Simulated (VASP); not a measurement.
# TiB2 (AlB2 type) (P6/mmm) in VASP: density of states with PBEsol

Aim: the density of states of TiB2 (AlB2 type) with PBEsol.

All numbers are computed with VASP 6.6.1; they aren't measurements. Logs are shortened: lines on timing, memory, paths and dates and some standing lists are left out, and cuts for length are marked.

## Step 1: The cell of the first run

Symmetry: P6/mmm, No. 191, hexagonal system. Conventional cell: a = 2.615 Å, b = 2.615 Å, c = 2.630 Å, α = 90.00°, β = 90.00°, γ = 120.00°. Within 2.7 Å of Ti (site symmetry 6/mmm) lie 12 B at 2.00 Å and 8 Ti at 2.61 to 2.63 Å. B (site symmetry -6m2) has 3 B at 1.51 Å within 2.0 Å.

## Step 2: Density of states, PBEsol (volume scaled by 0.62)

POSCAR reads:

```
TiB2
1.0
    2.6145650033      0.0000000000      0.0000000000
   -1.3072825016      2.2642797127      0.0000000000
    0.0000000000      0.0000000000      2.6302059342
Ti B
1 2
Direct
    0.0000000000      0.0000000000      0.0000000000
    0.3333333333      0.6666666667      0.5000000000
    0.6666666667      0.3333333333      0.5000000000
```

INCAR.step1 reads:

```
SYSTEM = TiB2
  PREC = Accurate
  ENCUT = 520
  EDIFF = 1E-7
  ISMEAR = -1
  SIGMA = 0.08
  LREAL = .False.
  LASPH = .True.
  NELM = 80
  ALGO = Normal
  ISIF = 2
  LWAVE = .False.
  LCHARG = .True.
  LMAXMIX = 4
  GGA = PS
  NBANDS = 16
```

KPOINTS.step1 reads:

```
regular mesh
0
Gamma
  11 11 9
  0 0 0
```

INCAR.step2 reads:

```
SYSTEM = TiB2
  PREC = Accurate
  ENCUT = 520
  EDIFF = 1E-7
  ISMEAR = -5
  SIGMA = 0.08
  LREAL = .False.
  LASPH = .True.
  NELM = 80
  ALGO = Normal
  ISIF = 2
  LWAVE = .False.
  LCHARG = .False.
  LMAXMIX = 4
  GGA = PS
  LORBIT = 11
  NEDOS = 1001
  ICHARG = 11
```

KPOINTS.step2 reads:

```
regular mesh
0
Gamma
  17 17 14
  0 0 0
```

Potentials or basis: VASP PAW PBE potentials, release 64 (Ti_sv, B).

Run with:

```console
cat potpaw_PBE.64/Ti_sv/POTCAR potpaw_PBE.64/B/POTCAR > POTCAR
cp INCAR.step1 INCAR
cp KPOINTS.step1 KPOINTS
mpirun -np 1 vasp_std > vasp.out
cp INCAR.step2 INCAR
cp KPOINTS.step2 KPOINTS
mpirun -np 1 vasp_std > vasp.out
```

OUTCAR:

```text
SYSTEM = TiB2
   PREC = Accurate
   ENCUT = 520
   EDIFF = 1E-7
   ISMEAR = -5
   LREAL = .False.
   LASPH = .True.
   NELM = 80
   ISIF = 2
   GGA = PS
   LORBIT = 11
   ICHARG = 11

 ion  position               nearest neighbor table
   1  0.000  0.000  0.000-   2 2.00   3 2.00   2 2.00   3 2.00   2 2.00   2 2.00   3 2.00   3 2.00
                             3 2.00   3 2.00   2 2.00   2 2.00
   2  0.333  0.667  0.500-   3 1.51   3 1.51   3 1.51   1 2.00   1 2.00   1 2.00   1 2.00   1 2.00
                             1 2.00
   3  0.667  0.333  0.500-   2 1.51   2 1.51   2 1.51   1 2.00   1 2.00   1 2.00   1 2.00   1 2.00
                             1 2.00

  LATTYP: Found a hexagonal cell.
 ALAT       =     2.6145650033
 C/A-ratio  =     1.0059822307

  Lattice vectors:

 A1 = (   2.6145650033,   0.0000000000,   0.0000000000)
 A2 = (  -1.3072825016,   2.2642797127,   0.0000000000)
 A3 = (   0.0000000000,   0.0000000000,   2.6302059342)

Analysis of symmetry for initial positions (statically):
=====================================================================
 Subroutine PRICEL returns:
 Original cell was already a primitive cell.

 Routine SETGRP: Setting up the symmetry group for a
 hexagonal supercell.

 Subroutine GETGRP returns: Found 24 space group operations
 (whereof 24 operations were pure point group operations)
 out of a pool of 24 trial point group operations.

The static configuration has the point symmetry D_6h.

Analysis of symmetry for dynamics (positions and initial velocities):
=====================================================================
 Subroutine PRICEL returns:
 Original cell was already a primitive cell.

 Routine SETGRP: Setting up the symmetry group for a
 hexagonal supercell.

 Subroutine GETGRP returns: Found 24 space group operations
 (whereof 24 operations were pure point group operations)
 out of a pool of 24 trial point group operations.

The dynamic configuration has the point symmetry D_6h.

 Subroutine INISYM returns: Found 24 space group operations
 (whereof 24 operations are pure point group operations),
 and found     1 'primitive' translations

----------------------------------------------------------------------------------------

                                     Primitive cell

  volume of cell :      15.5711

  direct lattice vectors                    reciprocal lattice vectors
     2.614565003  0.000000000  0.000000000     0.382472801  0.220820775  0.000000000
    -1.307282502  2.264279713  0.000000000     0.000000000  0.441641549  0.000000000
     0.000000000  0.000000000  2.630205934     0.000000000  0.000000000  0.380198367

  length of vectors
     2.614565003  2.614565003  2.630205934     0.441641549  0.441641549  0.380198367

  position of ions in fractional coordinates (direct lattice)
     0.000000000  0.000000000  0.000000000
     0.333333333  0.666666667  0.500000000
     0.666666667  0.333333333  0.500000000

  ion indices of the primitive-cell ions
   primitive index   ion index
                 1           1
                 2           2
                 3           3

----------------------------------------------------------------------------------------

 KPOINTS: regular mesh

Automatic generation of k-mesh.
 Grid dimensions read from file:
 generate k-points for:   17   17   14

 Generating k-lattice:

  Cartesian coordinates                     Fractional coordinates (reciprocal lattice)
     0.022498400  0.012989457  0.000000000     0.058823529 -0.000000000  0.000000000
     0.000000000  0.025978915  0.000000000     0.000000000  0.058823529  0.000000000
     0.000000000  0.000000000  0.027157026     0.000000000  0.000000000  0.071428571

  Length of vectors
     0.025978915  0.025978915  0.027157026

  Shift w.r.t. Gamma in fractional coordinates (k-lattice)
     0.000000000  0.000000000  0.000000000

 TETIRR: Found   4165 inequivalent tetrahedra from    24276

 Subroutine IBZKPT returns following result:
 ===========================================

 Found    264 irreducible k-points:

 Following reciprocal coordinates:
            Coordinates               Weight
  0.000000  0.000000  0.000000      1.000000
  0.058824  0.000000  0.000000      6.000000
  0.117647  0.000000  0.000000      6.000000
  0.176471  0.000000  0.000000      6.000000
  0.235294  0.000000  0.000000      6.000000
  0.294118  0.000000  0.000000      6.000000
[... 16 lines left out ...]
  0.411765  0.117647  0.000000     12.000000
  0.176471  0.176471  0.000000      6.000000
 [... further k-points ...]
   k-points           NKPTS =    264   k-points in BZ     NKDIM =    264   number of bands    NBANDS=     13
   number of dos      NEDOS =   1001   number of ions     NIONS =      3
   total plane-waves  NPLWV =   8000
   dimension x,y,z NGX =    20 NGY =   20 NGZ =   20
   dimension x,y,z NGXF=    40 NGYF=   40 NGZF=   40
   ions per type =               1   2
   NGX,Y,Z   is equivalent  to a cutoff of  12.72, 12.72, 12.64 a.u.
   NGXF,Y,Z  is equivalent  to a cutoff of  25.43, 25.43, 25.28 a.u.
 SYSTEM =  TiB2
   PREC   = accura    normal or accurate (medium, high low for compatibility)
   ISTART =      0    job   : 0-new  1-cont  2-samecut
   ICHARG =     11    charge: 1-file 2-atom 10-const
   ISPIN  =      1    spin polarized calculation?
   LNONCOLLINEAR =      F non collinear calculations
   LSORBIT =      F    spin-orbit coupling
   LASPH  =      T    aspherical Exc in radial PAW
   ENCUT  =  520.0 eV  38.22 Ry    6.18 a.u.   4.86  4.86  4.89*2*pi/ulx,y,z
   NELM   =     80;   NELMIN=  2; NELMDL=  0     # of ELM steps
   EDIFF  = 0.1E-06   stopping-criterion for ELM
   LREAL  =      F    real-space projection
   EDIFFG = 0.1E-05   stopping-criterion for IOM
   NSW    =      0    number of steps for IOM
   IBRION =     -1    ionic relax: 0-MD 1-quasi-New 2-CG
   NFREE  =      0    steps in history (QN), initial steepest desc. (CG)
   ISIF   =      2    stress and relaxation
   ISYM   =      2    0-nonsym 1-usesym 2-fastsym
   POTIM  = 0.5000    time-step for ionic-motion
   TEBEG  =    0.0;   TEEND  =   0.0 temperature during run
   PSTRESS=    0.0 pullay stress
   NELECT =      18.0000    total number of electrons
   NUPDOWN=      -1.0000    fix difference up-down
   EMIN   =  10.00;   EMAX   =-10.00  energy-range for DOS
   EFERMI =   0.00;   METHOD = LEGACY
   ISMEAR =    -5;   SIGMA  =   0.08  broadening in eV -4-tet -1-fermi 0-gaus
   EFERMI_NEDOS =   21; number of points for ismear=-14 and -15
   IALGO  =     38    algorithm
   IMIX   =      4    mixing-type and parameters
     AMIX     =   0.40;   BMIX     =  1.00
     AMIX_MAG =   1.60;   BMIX_MAG =  1.00
  volume/ion in A,a.u.               =       5.19        35.03
  Fermi-wavevector in a.u.,A,eV,Ry     =   1.718143  3.246819 40.164595  2.952014
  Thomas-Fermi vector in A             =   2.795011
   LORBIT       =     11    0 simple, 1 ext, 2 COOP (PROOUT), +10 PAW based schemes
   GGA     = PS    functional components
   LHFCALC =     F    Hartree Fock is set to
   AEXX    =    0.0000 exact exchange contribution
   IVDW    =     0    specifies the selected vdW correction
   LEPSILON=     F    determine dielectric tensor
   LRPA    =     F    only Hartree local field effects (RPA)
 non-spin polarized calculation
 Fermi weights with tetrahedron method with Bloechl corrections
  energy-cutoff  :      520.00
  volume of cell :       15.57
 maximum number of plane-waves:       431
 NGX is ok and might be reduce to    20

 number of electron      18.0000002 magnetization

 Free energy of the ion-electron system (eV)
  ---------------------------------------------------
  ext. energy  EPLUGINS =         0.00000000
  ---------------------------------------------------
  free energy    TOTEN  =       -19.41889151 eV

  energy without entropy =      -19.41889151  energy(sigma->0) =      -19.41889151

 E-fermi :  16.2266     XC(G=0): -15.4819

 val. band max:       16.3004925835   @ k =   0.0000   0.0000   0.1429
 cond. band min:      15.7534323998   @ k =   0.1765   0.1765   0.1429
 fundamental gap:     -0.5470601838
 Fermi energy:        16.2265801992

 k-point     1 :       0.0000    0.0000    0.0000
  band No.  band energies     occupation
      1     -39.3507      2.00000
      2     -15.6784      2.00000
      3     -14.9687      2.00000
      4     -14.9687      2.00000
      5       0.7211      2.00000
      6      11.7451      2.00000
      7      11.7451      2.00000
      8      12.5505      2.00000
      9      15.2761      2.00000
     10      20.0190      0.00000
     11      20.0190      0.00000
     12      23.4959      0.00000
     13      23.4959      0.00000

 k-point     2 :       0.0588    0.0000    0.0000
  band No.  band energies     occupation
      1     -39.3390      2.00000
      2     -15.6662      2.00000
      3     -15.0412      2.00000
      4     -14.9843      2.00000
      5       0.8252      2.00000
      6      11.5714      2.00000
      7      11.7886      2.00000
      8      12.6095      2.00000
      9      15.0487      2.00000
     10      19.9794      0.00000
     11      20.3158      0.00000
     12      22.6297      0.00000
     13      22.7236      0.00000
[... 321 lines left out ...]
 k-point    23 :       0.4118    0.1176    0.0000
  band No.  band energies     occupation
      1     -38.9846      2.00000
      2     -16.8065      2.00000
      3     -15.5824      2.00000
      4     -15.2980      2.00000
      5       4.7873      2.00000
      6       7.4036      2.00000
      7      10.4642      2.00000
      8      12.1258      2.00000
      9      14.3814      2.00000
     10      17.3129     -0.00141
     11      20.3830      0.00000
     12      21.7760      0.00000
     13      23.9351      0.00000

 k-point    24 :       0.1765    0.1765    0.0000
  band No.  band energies     occupation
      1     -39.1114      2.00000
      2     -16.2036      2.00000
      3     -15.4291      2.00000
      4     -15.4037      2.00000
      5       3.0158      2.00000
      6       9.1061      2.00000
      7      11.0344      2.00000
      8      12.8252      2.00000
      9      14.3589      2.00000
     10      18.1248      0.00000
     11      18.9325      0.00000
     12      21.5825      0.00000
     13      24.6312      0.00000

 [... further k-points ...]
[... 5 lines left out ...]
  --------------------------------------------------------------------------------------
  -------------------------------------------------------------------------------------
  Total       30.4799754     30.4799754     30.3823518      0.0000000     -0.0000000      0.0000000
  in kB     3136.2156835   3136.2156835   3126.1707730      0.0000001     -0.0000000      0.0000000
  external PRESSURE =    3132.8673800 kB  Pullay stress =       0.0000000 kB

 VOLUME and BASIS-vectors are now :
 -----------------------------------------------------------------------------
  energy-cutoff  :      520.00
  volume of cell :       15.57
      direct lattice vectors                 reciprocal lattice vectors
     2.614565003  0.000000000  0.000000000     0.382472801  0.220820775  0.000000000
    -1.307282502  2.264279713  0.000000000     0.000000000  0.441641549  0.000000000
     0.000000000  0.000000000  2.630205934     0.000000000  0.000000000  0.380198367

 POSITION                                       TOTAL-FORCE (eV/Angst)
 -----------------------------------------------------------------------------------
      0.00000      0.00000      0.00000        -0.000000     -0.000000      0.000000
     -0.00000      1.50952      1.31510        -0.000000     -0.000000      0.000000
      1.30728      0.75476      1.31510         0.000000      0.000000      0.000000
 -----------------------------------------------------------------------------------
    total drift:                               -0.000000      0.000000      0.000000

  FREE ENERGIE OF THE ION-ELECTRON SYSTEM (eV)
  ---------------------------------------------------
  free  energy   TOTEN  =       -19.4188915105 eV

  energy  without entropy=      -19.4188915105  energy(sigma->0) =      -19.41889151

 total charge

# of ion       s       p       d       tot
------------------------------------------
    1        2.344   6.600   2.968  11.913
    2        0.881   1.910   0.000   2.791
    3        0.881   1.910   0.000   2.791
--------------------------------------------------
tot          4.107  10.420   2.968  17.496
```

Run time: 39 s. Hardware: 1 thread of Intel Xeon Platinum 8488C (Sapphire Rapids), shared host; peak memory 0.17 GiB.

Results:

```yaml
Valence_electrons_inside_the_program's_atomic_spheres: Ti 11.91; B 2.79
```

Caveat: the PAW data sets were made with another functional, which shifts forces and pressure a little; tetrahedron occupations give inexact forces and stress in metals.
